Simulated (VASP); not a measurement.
# Zr (Pm-3m) in VASP: notebook

Zr is run at these levels: PBE; tasks: relaxation of cell and atoms.

Everything below comes from runs of VASP 6.6.1. Logs are shortened: lines on timing, memory, paths and dates and some standing lists are left out, and cuts for length are marked.

### 1 The cell of the first run

Symmetry: Pm-3m, No. 221, cubic system. The conventional cell has a = 2.272 Å, b = 2.272 Å, c = 2.272 Å, α = 90.00°, β = 90.00°, γ = 90.00°. Zr (site symmetry m-3m) has 6 Zr at 2.27 Å within 3.0 Å.

This isn't the form of Zr at room conditions, which is hcp.

### 2 Relaxation of cell and atoms, PBE, target pressure 200 GPa, at which the enthalpy is minimised

The input, INCAR:

```
PREC = Accurate ; ENCUT = 600
EDIFF = 1E-6 ; ISMEAR = -1
SIGMA = 0.1 ; LREAL = F
LASPH = T ; NELM = 80
ALGO = Normal ; ISIF = 3
LWAVE = F ; LCHARG = F
GGA = PE ; IBRION = 2
NSW = 60 ; EDIFFG = -0.005
PSTRESS = 2000.0
```

The input, KPOINTS:

```
Automatic mesh
0
Gamma
  16 16 16
```

The input, POSCAR:

```
Zr
1.0
    2.2721754899      0.0000000000      0.0000000000
    0.0000000000      2.2721754899      0.0000000000
    0.0000000000      0.0000000000      2.2721754899
Zr
1
Direct
    0.0000000000      0.0000000000      0.0000000000
```

Potentials or basis: VASP PAW PBE potentials, release 64 (Zr_sv).

Run with:

```sh
$ cat potpaw_PBE.64/Zr_sv/POTCAR > POTCAR
$ mpirun -np 1 vasp_std > vasp.out
```

OUTCAR:

```text
PREC = Accurate
   ENCUT = 600
   EDIFF = 1E-6
   ISMEAR = -1
   LREAL = F
   LASPH = T
   NELM = 80
   ISIF = 3
   GGA = PE
   IBRION = 2
   NSW = 60
   EDIFFG = -0.005
   PSTRESS = 2000.0

 ion  position               nearest neighbor table
   1  0.000  0.000  0.000-

  LATTYP: Found a simple cubic cell.
 ALAT       =     2.2721754899

  Lattice vectors:

 A1 = (   2.2721754899,   0.0000000000,   0.0000000000)
 A2 = (   0.0000000000,   2.2721754899,   0.0000000000)
 A3 = (   0.0000000000,   0.0000000000,   2.2721754899)

Analysis of symmetry for initial positions (statically):
=====================================================================
 Subroutine PRICEL returns:
 Original cell was already a primitive cell.

 Routine SETGRP: Setting up the symmetry group for a
 simple cubic supercell.

 Subroutine GETGRP returns: Found 48 space group operations
 (whereof 48 operations were pure point group operations)
 out of a pool of 48 trial point group operations.

The static configuration has the point symmetry O_h .

Analysis of symmetry for dynamics (positions and initial velocities):
=====================================================================
 Subroutine PRICEL returns:
 Original cell was already a primitive cell.

 Routine SETGRP: Setting up the symmetry group for a
 simple cubic supercell.

 Subroutine GETGRP returns: Found 48 space group operations
 (whereof 48 operations were pure point group operations)
 out of a pool of 48 trial point group operations.

The dynamic configuration has the point symmetry O_h .

 Subroutine INISYM returns: Found 48 space group operations
 (whereof 48 operations are pure point group operations),
 and found     1 'primitive' translations

----------------------------------------------------------------------------------------

                                     Primitive cell

  volume of cell :      11.7307

  direct lattice vectors                    reciprocal lattice vectors
     2.272175490  0.000000000  0.000000000     0.440106851  0.000000000  0.000000000
     0.000000000  2.272175490  0.000000000     0.000000000  0.440106851  0.000000000
     0.000000000  0.000000000  2.272175490     0.000000000  0.000000000  0.440106851

  length of vectors
     2.272175490  2.272175490  2.272175490     0.440106851  0.440106851  0.440106851

  position of ions in fractional coordinates (direct lattice)
     0.000000000  0.000000000  0.000000000

  ion indices of the primitive-cell ions
   primitive index   ion index
                 1           1

----------------------------------------------------------------------------------------

 KPOINTS: Automatic mesh

Automatic generation of k-mesh.
 Grid dimensions read from file:
 generate k-points for:   16   16   16

 Generating k-lattice:

  Cartesian coordinates                     Fractional coordinates (reciprocal lattice)
     0.027506678  0.000000000  0.000000000     0.062500000  0.000000000  0.000000000
     0.000000000  0.027506678  0.000000000     0.000000000  0.062500000  0.000000000
     0.000000000  0.000000000  0.027506678     0.000000000  0.000000000  0.062500000

  Length of vectors
     0.027506678  0.027506678  0.027506678

  Shift w.r.t. Gamma in fractional coordinates (k-lattice)
     0.000000000  0.000000000  0.000000000

 Subroutine IBZKPT returns following result:
 ===========================================

 Found    165 irreducible k-points:

 Following reciprocal coordinates:
            Coordinates               Weight
  0.000000  0.000000  0.000000      1.000000
  0.062500  0.000000  0.000000      6.000000
  0.125000  0.000000  0.000000      6.000000
  0.187500  0.000000  0.000000      6.000000
  0.250000  0.000000  0.000000      6.000000
  0.312500  0.000000  0.000000      6.000000
[... 16 lines left out ...]
  0.437500  0.125000  0.000000     24.000000
  0.500000  0.125000  0.000000     12.000000
 [... further k-points ...]
   k-points           NKPTS =    165   k-points in BZ     NKDIM =    165   number of bands    NBANDS=     10
   number of dos      NEDOS =    301   number of ions     NIONS =      1
   total plane-waves  NPLWV =   5832
   dimension x,y,z NGX =    18 NGY =   18 NGZ =   18
   dimension x,y,z NGXF=    36 NGYF=   36 NGZF=   36
   ions per type =               1
   NGX,Y,Z   is equivalent  to a cutoff of  13.17, 13.17, 13.17 a.u.
   NGXF,Y,Z  is equivalent  to a cutoff of  26.34, 26.34, 26.34 a.u.
 SYSTEM =  unknown system
   PREC   = accura    normal or accurate (medium, high low for compatibility)
   ISTART =      0    job   : 0-new  1-cont  2-samecut
   ICHARG =      2    charge: 1-file 2-atom 10-const
   ISPIN  =      1    spin polarized calculation?
   LNONCOLLINEAR =      F non collinear calculations
   LSORBIT =      F    spin-orbit coupling
   LASPH  =      T    aspherical Exc in radial PAW
   ENCUT  =  600.0 eV  44.10 Ry    6.64 a.u.   4.54  4.54  4.54*2*pi/ulx,y,z
   NELM   =     80;   NELMIN=  2; NELMDL= -5     # of ELM steps
   EDIFF  = 0.1E-05   stopping-criterion for ELM
   LREAL  =      F    real-space projection
   EDIFFG = -.5E-02   stopping-criterion for IOM
   NSW    =     60    number of steps for IOM
   IBRION =      2    ionic relax: 0-MD 1-quasi-New 2-CG
   NFREE  =      1    steps in history (QN), initial steepest desc. (CG)
   ISIF   =      3    stress and relaxation
   ISYM   =      2    0-nonsym 1-usesym 2-fastsym
   POTIM  = 0.5000    time-step for ionic-motion
   TEBEG  =    0.0;   TEEND  =   0.0 temperature during run
   PSTRESS= 2000.0 pullay stress
   NELECT =      12.0000    total number of electrons
   NUPDOWN=      -1.0000    fix difference up-down
   EMIN   =  10.00;   EMAX   =-10.00  energy-range for DOS
   EFERMI =   0.00;   METHOD = LEGACY
   ISMEAR =    -1;   SIGMA  =   0.10  broadening in eV -4-tet -1-fermi 0-gaus
   EFERMI_NEDOS =   21; number of points for ismear=-14 and -15
   IALGO  =     38    algorithm
   IMIX   =      4    mixing-type and parameters
     AMIX     =   0.40;   BMIX     =  1.00
     AMIX_MAG =   1.60;   BMIX_MAG =  1.00
  volume/ion in A,a.u.               =      11.73        79.16
  Fermi-wavevector in a.u.,A,eV,Ry     =   1.649529  3.117158 37.020732  2.720947
  Thomas-Fermi vector in A             =   2.738633
   LORBIT       =      0    0 simple, 1 ext, 2 COOP (PROOUT), +10 PAW based schemes
   GGA     = PE    functional components
   LHFCALC =     F    Hartree Fock is set to
   AEXX    =    0.0000 exact exchange contribution
   IVDW    =     0    specifies the selected vdW correction
   LEPSILON=     F    determine dielectric tensor
   LRPA    =     F    only Hartree local field effects (RPA)
 conjugate gradient relaxation of ions
 non-spin polarized calculation
  energy-cutoff  :      600.00
  volume of cell :       11.73
 maximum number of plane-waves:       413
   NGX =  9   NGY =  9   NGZ =  9

--------------------------------------- Ionic step        1  -------------------------------------------

 number of electron      11.9999999 magnetization

 Free energy of the ion-electron system (eV)
  ---------------------------------------------------
  ext. energy  EPLUGINS =         0.00000000
  ---------------------------------------------------
  free energy    TOTEN  =        -2.95229672 eV

  energy without entropy =       -2.92903214  energy(sigma->0) =       -2.94066443

------------------------ aborting loop because EDIFF is reached ----------------------------------------

  FORCE on cell =-STRESS in cart. coord.  units (eV):
  Direction    XX          YY          ZZ          XY          YZ          ZX
  --------------------------------------------------------------------------------------
  -------------------------------------------------------------------------------------
  Total       16.1927022     16.1927022     16.1927022     -0.0000000      0.0000000     -0.0000000
  in kB     2211.5883822   2211.5883822   2211.5883822     -0.0000000      0.0000000     -0.0000000
  external PRESSURE =     211.5883822 kB  Pullay stress =    2000.0000000 kB

 VOLUME and BASIS-vectors are now :
 -----------------------------------------------------------------------------
  energy-cutoff  :      600.00
  volume of cell :       11.73
      direct lattice vectors                 reciprocal lattice vectors
     2.272175490  0.000000000  0.000000000     0.440106851  0.000000000  0.000000000
     0.000000000  2.272175490  0.000000000     0.000000000  0.440106851  0.000000000
     0.000000000  0.000000000  2.272175490     0.000000000  0.000000000  0.440106851
[... 81 lines left out ...]
  FREE ENERGIE OF THE ION-ELECTRON SYSTEM (eV)
  ---------------------------------------------------
  free  energy   TOTEN  =        -3.4389794648 eV

  energy  without entropy=       -3.4144075015  energy(sigma->0) =       -3.42669348

  enthalpy is  TOTEN    =        11.6696280403 eV   P V=       15.1086075051

--------------------------------------- Ionic step        4  -------------------------------------------

 number of electron      11.9999999 magnetization

 Free energy of the ion-electron system (eV)
  ---------------------------------------------------
  ext. energy  EPLUGINS =         0.00000000
  ---------------------------------------------------
  free energy    TOTEN  =        -3.39513537 eV

  energy without entropy =       -3.37067318  energy(sigma->0) =       -3.38290427

 E-fermi :  18.2156     XC(G=0): -14.3991

 val. band max:       18.1872213442   @ k =   0.1875   0.1875   0.0000
 cond. band min:      18.2187582205   @ k =   0.4375   0.3125   0.2500
 fundamental gap:      0.0315368763
 Fermi energy:        18.2156017979

 k-point     1 :       0.0000    0.0000    0.0000
  band No.  band energies     occupation
      1     -31.9669      2.00000
      2      -5.8030      2.00000
      3      -5.8030      2.00000
      4      -5.8030      2.00000
      5      13.4315      2.00000
      6      13.4315      2.00000
      7      13.6137      2.00000
      8      29.6091      0.00000
      9      29.6091      0.00000
     10      29.6091      0.00000

 k-point     2 :       0.0625    0.0000    0.0000
  band No.  band energies     occupation
      1     -31.9207      2.00000
      2      -6.1490      2.00000
      3      -5.7745      2.00000
      4      -5.7745      2.00000
      5      13.4909      2.00000
      6      13.6267      2.00000
      7      14.0303      2.00000
      8      29.0476      0.00000
      9      29.0476      0.00000
     10      29.6429      0.00000
[... 274 lines left out ...]
 k-point    24 :       0.5000    0.1250    0.0000
  band No.  band energies     occupation
      1     -30.3886      2.00000
      2     -12.3938      2.00000
      3      -6.1373      2.00000
      4      -4.8997      2.00000
      5      16.1589      2.00000
      6      17.3497      1.99965
      7      18.9015      0.00210
      8      21.9483      0.00000
      9      24.7433      0.00000
     10      29.0307      0.00000

 [... further k-points ...]

------------------------ aborting loop because EDIFF is reached ----------------------------------------

  FORCE on cell =-STRESS in cart. coord.  units (eV):
  Direction    XX          YY          ZZ          XY          YZ          ZX
  --------------------------------------------------------------------------------------
  -------------------------------------------------------------------------------------
  Total       15.0616087     15.0616087     15.0616087      0.0000000      0.0000000     -0.0000000
  in kB     1999.6122200   1999.6122200   1999.6122200      0.0000000      0.0000000     -0.0000000
  external PRESSURE =      -0.3877800 kB  Pullay stress =    2000.0000000 kB

 VOLUME and BASIS-vectors are now :
 -----------------------------------------------------------------------------
  energy-cutoff  :      600.00
  volume of cell :       12.07
      direct lattice vectors                 reciprocal lattice vectors
     2.293746329 -0.000000000 -0.000000000     0.435968000  0.000000000  0.000000000
    -0.000000000  2.293746329  0.000000000     0.000000000  0.435968000  0.000000000
    -0.000000000  0.000000000  2.293746329     0.000000000  0.000000000  0.435968000

 POSITION                                       TOTAL-FORCE (eV/Angst)
 -----------------------------------------------------------------------------------
      0.00000      0.00000      0.00000        -0.000000      0.000000      0.000000
 -----------------------------------------------------------------------------------
    total drift:                               -0.000000      0.000000      0.000000

  FREE ENERGIE OF THE ION-ELECTRON SYSTEM (eV)
  ---------------------------------------------------
  free  energy   TOTEN  =        -3.3951353681 eV

  energy  without entropy=       -3.3706731760  energy(sigma->0) =       -3.38290427

  enthalpy is  TOTEN    =        11.6693941480 eV   P V=       15.0645295160

 reached required accuracy - stopping structural energy minimisation
```

Run time: 43 s. Hardware: 1 thread of Intel Xeon Platinum 8488C (Sapphire Rapids), shared host; peak memory 0.15 GiB.

Results:

- Free energy: -3.3951 eV
- Relaxed volume: 12.07 Å³/atom
- Relaxed cell: a = 2.294 Å, b = 2.294 Å, c = 2.294 Å, α = 90.00°, β = 90.00°, γ = 90.00°
- Space group after relaxing (to 0.1 Å): Pm-3m (No. 221)
- Energy change on relaxing (the run minimises the enthalpy): -442.8 meV/atom
- Ionic steps: 4
- Pressure after relaxing: 200.0 GPa
- Band gap on the k mesh: zero (bands 6 and 7 overlap by 7.38 eV)

The path:
| step | energy change (eV) | largest force (eV/Å) | pressure (GPa) | volume (Å³) |
| --- | --- | --- | --- | --- |
| 1 | 0.0000 | 0.0000 | 221.16 | 11.73 |
| 2 | -2.6694 | 0.0000 | 99.66 | 14.56 |
| 3 | -0.4867 | 0.0000 | 197.88 | 12.10 |
| 4 | -0.4428 | 0.0000 | 199.96 | 12.07 |

Final structure:
```yaml
crystal:
  lattice:
    - [2.29375, 0.00000, 0.00000]
    - [0.00000, 2.29375, 0.00000]
    - [0.00000, 0.00000, 2.29375]
  atoms:
    - { symbol: Zr, position: [0.00000, 0.00000, 0.00000] }
```

Levels at points of the mesh, in eV from the Fermi level:
```csv
k point,band 4,band 5,band 6,band 7,band 8,band 9
"(0.00, 0.00, 0.00)",-24.02,-4.78,-4.78,-4.60,11.39,11.39
"(0.50, 0.00, 0.00)",-23.22,-2.88,-0.72,3.20,3.52,3.52
"(0.50, 0.50, 0.00)",-22.48,-8.30,0.41,5.26,5.26,10.83
"(0.50, 0.50, 0.50)",-28.38,-5.22,-5.22,-5.22,5.30,17.21
```

Caveat: the cell is relaxed towards a set pressure, so the run minimises the enthalpy, not the energy.

### 3 Relaxation of cell and atoms, PBE, target pressure 200 GPa, at which the enthalpy is minimised

This run uses another cell than the first one, of 12.03 Å³/atom.

The input, INCAR:

```
SYSTEM = Zr
  PREC = Accurate
  ENCUT = 600
  EDIFF = 1E-7
  ISMEAR = -1
  SIGMA = 0.1
  LREAL = .FALSE.
  LASPH = .TRUE.
  NELM = 80
  ALGO = Normal
  ISIF = 3
  LWAVE = .FALSE.
  LCHARG = .FALSE.
  GGA = PE
  IBRION = 2
  NSW = 32
  EDIFFG = -0.005
  PSTRESS = 2000.0
```

The input, KPOINTS:

```
Automatic mesh
0
G
  16 16 16
  0 0 0
```

The input, POSCAR:

```
Zr
1.0
    2.2910620142      0.0000000000      0.0000000000
    0.0000000000      2.2910620142      0.0000000000
    0.0000000000      0.0000000000      2.2910620142
Zr
1
Direct
    0.0000000000      0.0000000000      0.0000000000
```

Potentials or basis: VASP PAW PBE potentials, release 64 (Zr_sv).

Run with:

```sh
$ cat potpaw_PBE.64/Zr_sv/POTCAR > POTCAR
$ mpirun -np 1 vasp_std > vasp.out
```

Run time: 35 s. Hardware: 1 thread of Intel Xeon Platinum 8488C (Sapphire Rapids), shared host; peak memory 0.14 GiB.

The run converged. Its results:

* Free energy: -3.3960 eV
* Relaxed volume: 12.07 Å³/atom
* Relaxed cell: a = 2.294 Å, b = 2.294 Å, c = 2.294 Å, α = 90.00°, β = 90.00°, γ = 90.00°
* Space group after relaxing (to 0.1 Å): Pm-3m (No. 221)
* Energy change on relaxing (the run minimises the enthalpy): -53.7 meV/atom
* Ionic steps: 3
* Pressure after relaxing: 200.0 GPa
* Band gap on the k mesh: zero (bands 6 and 7 overlap by 7.38 eV)

The path:
```csv
step,energy change (eV),largest force (eV/Å),pressure (GPa),volume (Å³)
1,0.0000,0.0000,202.53,12.03
2,-0.4017,0.0000,183.54,12.36
3,-0.0537,0.0000,199.97,12.07
```

Final structure:
```cif
data_structure
_symmetry_space_group_name_H-M 'P 1'
_symmetry_Int_Tables_number 1
_cell_length_a 2.2938
_cell_length_b 2.2938
_cell_length_c 2.2938
_cell_angle_alpha 90.000
_cell_angle_beta 90.000
_cell_angle_gamma 90.000
_cell_volume 12.07
loop_
_atom_site_label
_atom_site_type_symbol
_atom_site_fract_x
_atom_site_fract_y
_atom_site_fract_z
_atom_site_occupancy
Zr1 Zr 0.00000 0.00000 0.00000 1
```

Levels at points of the mesh, in eV from the Fermi level:
```
           k point  band 4  band 5  band 6  band 7  band 8  band 9
(0.00, 0.00, 0.00)  -24.02   -4.78   -4.78   -4.60   11.39   11.39
(0.50, 0.00, 0.00)  -23.22   -2.88   -0.72    3.20    3.52    3.52
(0.50, 0.50, 0.00)  -22.48   -8.30    0.41    5.26    5.26   10.83
(0.50, 0.50, 0.50)  -28.38   -5.22   -5.22   -5.22    5.30   17.21
```

Caveat: the cell is relaxed towards a set pressure, so the run minimises the enthalpy, not the energy.

The gap in the log of VASP goes by the Fermi energy; the results here count the filled bands.